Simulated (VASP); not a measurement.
# Ni (Fm-3m) in VASP: a series of runs, part 3 of 3

VASP 6.6.1.

**6. Single point, PBE, collinear spin, ferromagnetic start**

This run uses another cell than the first one, of 10.94 Å³/atom.

File INCAR:

```
PREC = Accurate
ENCUT = 520
EDIFF = 1E-6
ISMEAR = 0
SIGMA = 0.1
LREAL = F
LASPH = T
NELM = 150
ALGO = Fast
ISIF = 2
LWAVE = F
LCHARG = F
ISPIN = 2
MAGMOM = 0.75
LORBIT = 11
LMAXMIX = 4
GGA = PE
NBANDS = 15
```

File KPOINTS:

```
regular mesh
0
Gamma
  20 20 20
```

File POSCAR:

```
Ni
1.0
    0.0000000000      1.7619350000      1.7619350000
    1.7619350000      0.0000000000      1.7619350000
    1.7619350000      1.7619350000      0.0000000000
Ni
1
Direct
    0.0000000000      0.0000000000      0.0000000000
```

Potentials or basis: VASP PAW PBE potentials, release 64 (Ni).

The run is started by

```
$ cat potpaw_PBE.64/Ni/POTCAR > POTCAR
$ mpirun -np 1 vasp_std > vasp.out
```

OUTCAR:

```text
PREC = Accurate
   ENCUT = 520
   EDIFF = 1E-6
   ISMEAR = 0
   LREAL = F
   LASPH = T
   NELM = 150
   ISIF = 2
   ISPIN = 2
   LORBIT = 11
   GGA = PE

 ion  position               nearest neighbor table
   1  0.000  0.000  0.000-

  LATTYP: Found a face centered cubic cell.
 ALAT       =     3.5238700000

  Lattice vectors:

 A1 = (   0.0000000000,   1.7619350000,   1.7619350000)
 A2 = (   1.7619350000,   0.0000000000,   1.7619350000)
 A3 = (   1.7619350000,   1.7619350000,   0.0000000000)

Analysis of symmetry for initial positions (statically):
=====================================================================
 Subroutine PRICEL returns:
 Original cell was already a primitive cell.

 Routine SETGRP: Setting up the symmetry group for a
 face centered cubic supercell.

 Subroutine GETGRP returns: Found 48 space group operations
 (whereof 48 operations were pure point group operations)
 out of a pool of 48 trial point group operations.

The static configuration has the point symmetry O_h .

Analysis of symmetry for dynamics (positions and initial velocities):
=====================================================================
 Subroutine PRICEL returns:
 Original cell was already a primitive cell.

 Routine SETGRP: Setting up the symmetry group for a
 face centered cubic supercell.

 Subroutine GETGRP returns: Found 48 space group operations
 (whereof 48 operations were pure point group operations)
 out of a pool of 48 trial point group operations.

The dynamic configuration has the point symmetry O_h .

Analysis of structural, dynamic, and magnetic symmetry:
=====================================================================
 Subroutine PRICEL returns:
 Original cell was already a primitive cell.

 Routine SETGRP: Setting up the symmetry group for a
 face centered cubic supercell.

 Subroutine GETGRP returns: Found 48 space group operations
 (whereof 48 operations were pure point group operations)
 out of a pool of 48 trial point group operations.

The overall configuration has the point symmetry O_h .

 Subroutine INISYM returns: Found 48 space group operations
 (whereof 48 operations are pure point group operations),
 and found     1 'primitive' translations

----------------------------------------------------------------------------------------

                                     Primitive cell

  volume of cell :      10.9396

  direct lattice vectors                    reciprocal lattice vectors
     0.000000000  1.761935000  1.761935000    -0.283778914  0.283778914  0.283778914
     1.761935000  0.000000000  1.761935000     0.283778914 -0.283778914  0.283778914
     1.761935000  1.761935000  0.000000000     0.283778914  0.283778914 -0.283778914

  length of vectors
     2.491752373  2.491752373  2.491752373     0.491519496  0.491519496  0.491519496

  position of ions in fractional coordinates (direct lattice)
     0.000000000  0.000000000  0.000000000

  ion indices of the primitive-cell ions
   primitive index   ion index
                 1           1

----------------------------------------------------------------------------------------

 KPOINTS: regular mesh

Automatic generation of k-mesh.
 Grid dimensions read from file:
 generate k-points for:   20   20   20

 Generating k-lattice:

[... 69 lines left out ...]
   POTIM  = 0.5000    time-step for ionic-motion
   TEBEG  =    0.0;   TEEND  =   0.0 temperature during run
   PSTRESS=    0.0 pullay stress
   NELECT =      10.0000    total number of electrons
   NUPDOWN=      -1.0000    fix difference up-down
   EMIN   =  10.00;   EMAX   =-10.00  energy-range for DOS
   EFERMI =   0.00;   METHOD = LEGACY
   ISMEAR =     0;   SIGMA  =   0.10  broadening in eV -4-tet -1-fermi 0-gaus
   EFERMI_NEDOS =   21; number of points for ismear=-14 and -15
   IALGO  =     68    algorithm
   IMIX   =      4    mixing-type and parameters
     AMIX     =   0.40;   BMIX     =  1.00
     AMIX_MAG =   1.60;   BMIX_MAG =  1.00
  volume/ion in A,a.u.               =      10.94        73.82
  Fermi-wavevector in a.u.,A,eV,Ry     =   1.588821  3.002436 34.345893  2.524352
  Thomas-Fermi vector in A             =   2.687765
   LORBIT       =     11    0 simple, 1 ext, 2 COOP (PROOUT), +10 PAW based schemes
   GGA     = PE    functional components
   LHFCALC =     F    Hartree Fock is set to
   AEXX    =    0.0000 exact exchange contribution
   IVDW    =     0    specifies the selected vdW correction
   LEPSILON=     F    determine dielectric tensor
   LRPA    =     F    only Hartree local field effects (RPA)
 spin polarized calculation
 RMM-DIIS sequential band-by-band and
 Gauss-broadening in eV      SIGMA  =   0.10
  energy-cutoff  :      520.00
  volume of cell :       10.94
 maximum number of plane-waves:       306
   NGX =  9   NGY =  9   NGZ =  9

 number of electron      10.0000010 magnetization       0.6286624

 Free energy of the ion-electron system (eV)
  ---------------------------------------------------
  ext. energy  EPLUGINS =         0.00000000
  ---------------------------------------------------
  free energy    TOTEN  =        -5.47497952 eV

  energy without entropy =       -5.46615954  energy(sigma->0) =       -5.47056953

 E-fermi :   9.3010     XC(G=0): -13.2234

 val. band max:        9.2999142554   @ k =  -0.4500   0.5000   0.0500
 cond. band min:       9.3013002229   @ k =   0.4000   0.0000   0.0000
 fundamental gap:      0.0013859675
 Fermi energy:         9.3010059123

 spin component 1

 k-point     1 :       0.0000    0.0000    0.0000
  band No.  band energies     occupation
      1       0.3278      1.00000
      2       6.8746      1.00000
      3       6.8746      1.00000
      4       6.8746      1.00000
      5       8.0449      1.00000
      6       8.0449      1.00000
      7      32.9776      0.00000
      8      36.7952      0.00000
      9      36.7952      0.00000
     10      36.7952      0.00000
     11      39.7145      0.00000
     12      39.7145      0.00000
     13      39.7145      0.00000
     14      42.6965      0.00000
[... 403 lines left out ...]
      4       7.1383      1.00000
      5       8.3713      1.00000
      6       8.7187      1.00000
      7      18.3965      0.00000
      8      30.9236      0.00000
      9      33.2757      0.00000
     10      35.1126      0.00000
     11      37.1029      0.00000
     12      38.9351      0.00000
     13      43.1343      0.00000
     14      49.7924      0.00000
     15      51.5084      0.00000

 [... further k-points ...]

 spin component 2

 k-point     1 :       0.0000    0.0000    0.0000
  band No.  band energies     occupation
      1       0.2910      1.00000
      2       7.6330      1.00000
      3       7.6330      1.00000
      4       7.6330      1.00000
      5       8.6313      1.00000
      6       8.6313      1.00000
      7      32.8119      0.00000
      8      36.7751      0.00000
      9      36.7751      0.00000
     10      36.7751      0.00000
     11      39.8143      0.00000
     12      39.8143      0.00000
     13      39.8143      0.00000
     14      42.5699      0.00000
[... 403 lines left out ...]
      4       7.6511      1.00000
      5       9.1038      0.99736
      6       9.4145      0.05426
      7      18.6395      0.00000
      8      30.8907      0.00000
      9      33.2720      0.00000
     10      35.2158      0.00000
     11      37.1300      0.00000
     12      38.9532      0.00000
     13      43.1953      0.00000
     14      49.8636      0.00000
     15      51.6413      0.00000

 [... further k-points ...]

------------------------ aborting loop because EDIFF is reached ----------------------------------------

  FORCE on cell =-STRESS in cart. coord.  units (eV):
  Direction    XX          YY          ZZ          XY          YZ          ZX
  --------------------------------------------------------------------------------------
  -------------------------------------------------------------------------------------
  Total       -0.0721269     -0.0721269     -0.0721269      0.0000000      0.0000000     -0.0000000
  in kB      -10.5635148    -10.5635148    -10.5635148      0.0000000      0.0000000     -0.0000000
  external PRESSURE =     -10.5635148 kB  Pullay stress =       0.0000000 kB

 VOLUME and BASIS-vectors are now :
 -----------------------------------------------------------------------------
  energy-cutoff  :      520.00
  volume of cell :       10.94
      direct lattice vectors                 reciprocal lattice vectors
     0.000000000  1.761935000  1.761935000    -0.283778914  0.283778914  0.283778914
     1.761935000  0.000000000  1.761935000     0.283778914 -0.283778914  0.283778914
     1.761935000  1.761935000  0.000000000     0.283778914  0.283778914 -0.283778914

 POSITION                                       TOTAL-FORCE (eV/Angst)
 -----------------------------------------------------------------------------------
      0.00000      0.00000      0.00000         0.000000     -0.000000      0.000000
 -----------------------------------------------------------------------------------
    total drift:                               -0.000000     -0.000000     -0.000000

  FREE ENERGIE OF THE ION-ELECTRON SYSTEM (eV)
  ---------------------------------------------------
  free  energy   TOTEN  =        -5.4749795191 eV

  energy  without entropy=       -5.4661595382  energy(sigma->0) =       -5.47056953

 total charge

# of ion       s       p       d       tot
------------------------------------------
    1        0.495   0.493   8.311   9.300

 magnetization (x)

# of ion       s       p       d       tot
------------------------------------------
    1       -0.007  -0.025   0.673   0.642
```

It took 77 s on 1 thread of AMD EPYC 7R13 (Zen 3), shared host; peak memory 0.14 GiB.

Results:

| Property | Result |
| --- | --- |
| Free energy | -5.4750 eV |
| Pressure | -1.1 GPa |
| Net moment | 0.63 μB per cell |
| Site moments | Ni +0.64 μB |
| Valence electrons inside the program's atomic spheres | Ni 9.30 |

**7. The runs side by side**

| cell | gap on the mesh (eV) | pressure (GPa) | moment (μB) |
| --- | --- | --- | --- |
| a = 2.384 Å, angles 60.0°, 1 atom | none | 34.3 | 0.61 |
| a = 2.411 Å, angles 60.0°, 1 atom | none | 23.3 | 0.61 |
| a = 2.437 Å, angles 60.0°, 1 atom | none | 14.1 | 0.62 |
| a = 2.463 Å, angles 60.0°, 1 atom | none | 6.4 | 0.62 |
| a = 2.492 Å, angles 60.0°, 1 atom | none | -1.1 | 0.63 |

Alike in all rows: task single point; level PBE; potentials or basis VASP PAW PBE potentials, release 64 (Ni); spin collinear, ferromagnetic start; k mesh 20 × 20 × 20; cutoff (eV) 520; smearing gaussian 0.1 eV.

Caveats: the cell stands under pressure (at least some runs).

Total energies depend on the potentials used, so only differences within one code and one set of settings carry meaning.
